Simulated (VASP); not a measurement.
# LiH (Fm-3m) in VASP: a series of runs

Runs on LiH. Level: PBE. Tasks: single point.

Program: VASP 6.6.1. These are calculated values, not measurements. Logs are shortened: lines on timing, memory, paths and dates and some standing lists are left out, and cuts for length are marked.

### 1 The cell of the first run

Symmetry: Fm-3m, No. 225, cubic system. Conventional cell: a = 3.997 Å, b = 3.997 Å, c = 3.997 Å, α = 90.00°, β = 90.00°, γ = 90.00°. Li (site symmetry m-3m) has 6 H at 2.00 Å within 2.6 Å. Within 2.6 Å of H (site symmetry m-3m) lie 6 Li at 2.00 Å.

### 2 Single point, PBE

The input, INCAR:

```
PREC     = Accurate       # precision mode
ENCUT    = 520            # plane-wave cutoff, eV
EDIFF    = 1E-6           # SCF threshold, eV
ISMEAR   = 0              # smearing method
SIGMA    = 0.01           # smearing width, eV
LREAL    = F              # projectors in reciprocal space
LASPH    = T              # aspherical terms in the spheres
NELM     = 60             # most SCF steps
ALGO     = Normal         # electronic algorithm
ISIF     = 2              # what is computed and relaxed
LWAVE    = F              # write WAVECAR
LCHARG   = F              # write CHGCAR
GGA      = PE             # functional
NBANDS   = 9              # bands
```

The input, KPOINTS:

```
Automatic mesh
0
Gamma
  8 8 8
```

The input, POSCAR:

```
LiH
1.0
    0.0000000000      1.9984726947      1.9984726947
    1.9984726947      0.0000000000      1.9984726947
    1.9984726947      1.9984726947      0.0000000000
Li H
1 1
Direct
    0.0000000000      0.0000000000      0.0000000000
    0.5000000000      0.5000000000      0.5000000000
```

Potentials or basis: VASP PAW PBE potentials, release 64 (Li_sv, H).

On the command line:

```sh
$ cat potpaw_PBE.64/Li_sv/POTCAR potpaw_PBE.64/H/POTCAR > POTCAR
$ mpirun -np 1 vasp_std > vasp.out
```

OUTCAR:

```text
PREC = Accurate
   ENCUT = 520
   EDIFF = 1E-6
   ISMEAR = 0
   LREAL = F
   LASPH = T
   NELM = 60
   ISIF = 2
   GGA = PE

 ion  position               nearest neighbor table
   1  0.000  0.000  0.000-
   2  0.500  0.500  0.500-

  LATTYP: Found a face centered cubic cell.
 ALAT       =     3.9969453894

  Lattice vectors:

 A1 = (   0.0000000000,   1.9984726947,   1.9984726947)
 A2 = (   1.9984726947,   0.0000000000,   1.9984726947)
 A3 = (   1.9984726947,   1.9984726947,   0.0000000000)

Analysis of symmetry for initial positions (statically):
=====================================================================
 Subroutine PRICEL returns:
 Original cell was already a primitive cell.

 Routine SETGRP: Setting up the symmetry group for a
 face centered cubic supercell.

 Subroutine GETGRP returns: Found 48 space group operations
 (whereof 48 operations were pure point group operations)
 out of a pool of 48 trial point group operations.

The static configuration has the point symmetry O_h .

Analysis of symmetry for dynamics (positions and initial velocities):
=====================================================================
 Subroutine PRICEL returns:
 Original cell was already a primitive cell.

 Routine SETGRP: Setting up the symmetry group for a
 face centered cubic supercell.

 Subroutine GETGRP returns: Found 48 space group operations
 (whereof 48 operations were pure point group operations)
 out of a pool of 48 trial point group operations.

The dynamic configuration has the point symmetry O_h .

 Subroutine INISYM returns: Found 48 space group operations
 (whereof 48 operations are pure point group operations),
 and found     1 'primitive' translations

----------------------------------------------------------------------------------------

                                     Primitive cell

  volume of cell :      15.9634

  direct lattice vectors                    reciprocal lattice vectors
     0.000000000  1.998472695  1.998472695    -0.250191059  0.250191059  0.250191059
     1.998472695  0.000000000  1.998472695     0.250191059 -0.250191059  0.250191059
     1.998472695  1.998472695  0.000000000     0.250191059  0.250191059 -0.250191059

  length of vectors
     2.826267189  2.826267189  2.826267189     0.433343626  0.433343626  0.433343626

  position of ions in fractional coordinates (direct lattice)
     0.000000000  0.000000000  0.000000000
     0.500000000  0.500000000  0.500000000

  ion indices of the primitive-cell ions
   primitive index   ion index
                 1           1
                 2           2

----------------------------------------------------------------------------------------

 KPOINTS: Automatic mesh

Automatic generation of k-mesh.
 Grid dimensions read from file:
 generate k-points for:    8    8    8

 Generating k-lattice:

  Cartesian coordinates                     Fractional coordinates (reciprocal lattice)
    -0.031273882  0.031273882  0.031273882     0.125000000  0.000000000  0.000000000
     0.031273882 -0.031273882  0.031273882     0.000000000  0.125000000  0.000000000
     0.031273882  0.031273882 -0.031273882     0.000000000  0.000000000  0.125000000

  Length of vectors
     0.054167953  0.054167953  0.054167953

  Shift w.r.t. Gamma in fractional coordinates (k-lattice)
     0.000000000  0.000000000  0.000000000

 Subroutine IBZKPT returns following result:
 ===========================================

 Found     29 irreducible k-points:

 Following reciprocal coordinates:
            Coordinates               Weight
  0.000000  0.000000  0.000000      1.000000
  0.125000  0.000000  0.000000      8.000000
  0.250000  0.000000  0.000000      8.000000
  0.375000  0.000000  0.000000      8.000000
  0.500000  0.000000  0.000000      4.000000
  0.125000  0.125000  0.000000      6.000000
[... 16 lines left out ...]
  0.500000  0.250000  0.125000     48.000000
 -0.375000  0.250000  0.125000     24.000000
 [... further k-points ...]
   k-points           NKPTS =     29   k-points in BZ     NKDIM =     29   number of bands    NBANDS=      9
   number of dos      NEDOS =    301   number of ions     NIONS =      2
   total plane-waves  NPLWV =  13824
   dimension x,y,z NGX =    24 NGY =   24 NGZ =   24
   dimension x,y,z NGXF=    48 NGYF=   48 NGZF=   48
   ions per type =               1   1
   NGX,Y,Z   is equivalent  to a cutoff of  14.12, 14.12, 14.12 a.u.
   NGXF,Y,Z  is equivalent  to a cutoff of  28.23, 28.23, 28.23 a.u.
 SYSTEM =  unknown system
   PREC   = accura    normal or accurate (medium, high low for compatibility)
   ISTART =      0    job   : 0-new  1-cont  2-samecut
   ICHARG =      2    charge: 1-file 2-atom 10-const
   ISPIN  =      1    spin polarized calculation?
   LNONCOLLINEAR =      F non collinear calculations
   LSORBIT =      F    spin-orbit coupling
   LASPH  =      T    aspherical Exc in radial PAW
   ENCUT  =  520.0 eV  38.22 Ry    6.18 a.u.   5.25  5.25  5.25*2*pi/ulx,y,z
   NELM   =     60;   NELMIN=  2; NELMDL= -5     # of ELM steps
   EDIFF  = 0.1E-05   stopping-criterion for ELM
   LREAL  =      F    real-space projection
   EDIFFG = 0.1E-04   stopping-criterion for IOM
   NSW    =      0    number of steps for IOM
   IBRION =     -1    ionic relax: 0-MD 1-quasi-New 2-CG
   NFREE  =      0    steps in history (QN), initial steepest desc. (CG)
   ISIF   =      2    stress and relaxation
   ISYM   =      2    0-nonsym 1-usesym 2-fastsym
   POTIM  = 0.5000    time-step for ionic-motion
   TEBEG  =    0.0;   TEEND  =   0.0 temperature during run
   PSTRESS=    0.0 pullay stress
   NELECT =       4.0000    total number of electrons
   NUPDOWN=      -1.0000    fix difference up-down
   EMIN   =  10.00;   EMAX   =-10.00  energy-range for DOS
   EFERMI =   0.00;   METHOD = LEGACY
   ISMEAR =     0;   SIGMA  =   0.01  broadening in eV -4-tet -1-fermi 0-gaus
   EFERMI_NEDOS =   21; number of points for ismear=-14 and -15
   IALGO  =     38    algorithm
   IMIX   =      4    mixing-type and parameters
     AMIX     =   0.40;   BMIX     =  1.00
     AMIX_MAG =   1.60;   BMIX_MAG =  1.00
  volume/ion in A,a.u.               =       7.98        53.86
  Fermi-wavevector in a.u.,A,eV,Ry     =   1.032096  1.950378 14.493217  1.065221
  Thomas-Fermi vector in A             =   2.166276
   LORBIT       =      0    0 simple, 1 ext, 2 COOP (PROOUT), +10 PAW based schemes
   GGA     = PE    functional components
   LHFCALC =     F    Hartree Fock is set to
   AEXX    =    0.0000 exact exchange contribution
   IVDW    =     0    specifies the selected vdW correction
   LEPSILON=     F    determine dielectric tensor
   LRPA    =     F    only Hartree local field effects (RPA)
 non-spin polarized calculation
 Gauss-broadening in eV      SIGMA  =   0.01
  energy-cutoff  :      520.00
  volume of cell :       15.96
 maximum number of plane-waves:       445
 NGX is ok and might be reduce to    24

 number of electron       3.9999996 magnetization

 Free energy of the ion-electron system (eV)
  ---------------------------------------------------
  ext. energy  EPLUGINS =         0.00000000
  ---------------------------------------------------
  free energy    TOTEN  =        -6.12682859 eV

  energy without entropy =       -6.12682859  energy(sigma->0) =       -6.12682859

 E-fermi :   0.2687     XC(G=0):  -8.5394

 val. band max:        0.1322911711   @ k =   0.5000   0.5000   0.0000
 cond. band min:       3.1049596748   @ k =   0.5000   0.5000   0.0000
 fundamental gap:      2.9726685037
 Fermi energy:         0.2686630177

 k-point     1 :       0.0000    0.0000    0.0000
  band No.  band energies     occupation
      1     -44.1509      2.00000
      2      -5.3341      2.00000
      3      16.3393      0.00000
      4      18.1121      0.00000
      5      18.1121      0.00000
      6      18.1121      0.00000
      7      22.8437      0.00000
      8      22.8437      0.00000
      9      22.8437      0.00000

 k-point     2 :       0.1250    0.0000    0.0000
  band No.  band energies     occupation
      1     -44.1440      2.00000
      2      -5.0579      2.00000
      3      14.0810      0.00000
      4      16.7862      0.00000
      5      17.5557      0.00000
      6      17.5557      0.00000
      7      22.3850      0.00000
      8      24.0389      0.00000
      9      24.0389      0.00000

 k-point     3 :       0.2500    0.0000    0.0000
  band No.  band energies     occupation
      1     -44.1270      2.00000
      2      -4.2667      2.00000
      3       9.9055      0.00000
      4      15.2831      0.00000
      5      16.8549      0.00000
      6      16.8549      0.00000
      7      22.3979      0.00000
      8      22.3979      0.00000
      9      23.8470      0.00000

 k-point     4 :       0.3750    0.0000    0.0000
  band No.  band energies     occupation
      1     -44.1100      2.00000
      2      -3.1668      2.00000
      3       6.5087      0.00000
      4      14.2387      0.00000
      5      16.6396      0.00000
      6      16.6396      0.00000
      7      20.1959      0.00000
      8      20.1959      0.00000
      9      26.0827      0.00000
[... 205 lines left out ...]
 k-point    22 :       0.3750    0.2500    0.1250
  band No.  band energies     occupation
      1     -44.1146      2.00000
      2      -3.4921      2.00000
      3       9.7584      0.00000
      4      10.4940      0.00000
      5      14.4278      0.00000
      6      17.8878      0.00000
      7      20.3617      0.00000
      8      24.0669      0.00000
      9      27.9259      0.00000

 k-point    23 :       0.5000    0.2500    0.1250
  band No.  band energies     occupation
      1     -44.1012      2.00000
      2      -2.3188      2.00000
      3       6.7162      0.00000
      4       9.3107      0.00000
      5      13.7549      0.00000
      6      17.0500      0.00000
      7      22.5694      0.00000
      8      24.6195      0.00000
      9      27.3815      0.00000

 k-point    24 :      -0.3750    0.2500    0.1250
  band No.  band energies     occupation
      1     -44.0956      2.00000
      2      -1.6009      2.00000
      3       5.2374      0.00000
      4       9.0154      0.00000
      5      13.5046      0.00000
      6      16.6401      0.00000
      7      23.3205      0.00000
      8      26.3994      0.00000
      9      27.6148      0.00000

 [... further k-points ...]

------------------------ aborting loop because EDIFF is reached ----------------------------------------

  FORCE on cell =-STRESS in cart. coord.  units (eV):
  Direction    XX          YY          ZZ          XY          YZ          ZX
  --------------------------------------------------------------------------------------
  -------------------------------------------------------------------------------------
  Total        0.0025143      0.0025143      0.0025143      0.0000000      0.0000000      0.0000000
  in kB        0.2523475      0.2523475      0.2523475      0.0000000      0.0000000      0.0000000
  external PRESSURE =       0.2523475 kB  Pullay stress =       0.0000000 kB

 VOLUME and BASIS-vectors are now :
 -----------------------------------------------------------------------------
  energy-cutoff  :      520.00
  volume of cell :       15.96
      direct lattice vectors                 reciprocal lattice vectors
     0.000000000  1.998472695  1.998472695    -0.250191059  0.250191059  0.250191059
     1.998472695  0.000000000  1.998472695     0.250191059 -0.250191059  0.250191059
     1.998472695  1.998472695  0.000000000     0.250191059  0.250191059 -0.250191059

 POSITION                                       TOTAL-FORCE (eV/Angst)
 -----------------------------------------------------------------------------------
      0.00000      0.00000      0.00000        -0.000000     -0.000000      0.000000
      1.99847      1.99847      1.99847         0.000000      0.000000     -0.000000
 -----------------------------------------------------------------------------------
    total drift:                                0.000000     -0.000000     -0.000000

  FREE ENERGIE OF THE ION-ELECTRON SYSTEM (eV)
  ---------------------------------------------------
  free  energy   TOTEN  =        -6.1268285916 eV

  energy  without entropy=       -6.1268285916  energy(sigma->0) =       -6.12682859
```

It took 2.6 s on 1 thread of Intel Xeon Platinum 8488C (Sapphire Rapids), shared host; peak memory 0.12 GiB.

What came out:

- Free energy: -6.1268 eV
- Band gap on the k mesh: 2.97 eV

Caveat: the cutoff is under 1.25 times the usual one of these potentials, so pressure, stress and relaxed cells hold a basis-set (Pulay) error. A k mesh can miss the band edges.

[end of part 1 of 2]
